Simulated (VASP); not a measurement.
TaN, 6 atoms in the cell. The structure is hexagonal, space group P-62m (No. 189). The conventional cell has a = 5.202 Å, b = 5.202 Å, c = 2.909 Å, α = 90.00°, β = 90.00°, γ = 120.00°. Ta (site symmetry -6) has 6 N at 2.16 Å and 5 Ta at 2.91 to 3.00 Å within 3.1 Å. Ta (site symmetry -62m) has 3 N at 2.04 Å within 2.7 Å. Within 3.0 Å of N (site symmetry m2m) lie 5 Ta at 2.04 to 2.16 Å and 6 N at 2.78 to 2.91 Å. 

* Program: VASP 6.6.1
* Task: single point
* Functional: r2SCAN
* Potentials or basis: VASP PAW PBE potentials, release 64 (Ta_sv_GW, N)
* Cutoff: 770 eV
* k mesh: 6 × 6 × 9
* Occupations: fermi-dirac, width 0.15 eV
* Spin: no spin polarisation
* Dipole correction: no
* Further INCAR settings: ALGO = Normal; EDIFF = 1e-06; NBANDS = 36

Potentials or basis: VASP PAW PBE potentials, release 64 (Ta_sv_GW, N).

Launch:

```bash
$ cat potpaw_PBE.64/Ta_sv_GW/POTCAR potpaw_PBE.64/N/POTCAR > POTCAR
$ cp INCAR.step1 INCAR
$ mpirun -np 1 vasp_std > vasp.out
$ cp INCAR.step2 INCAR
$ mpirun -np 1 vasp_std > vasp.out
```

Hardware: 1 thread of Intel(R) Xeon(R) Platinum 8488C (Sapphire Rapids), with other jobs on the host.

Problem. Estimate the wall time of this run.

Solution. Wall time 5.4 min on 1 thread of Intel(R) Xeon(R) Platinum 8488C (Sapphire Rapids), on a shared host, peak memory 0.34 GiB. Counts: k points 35.
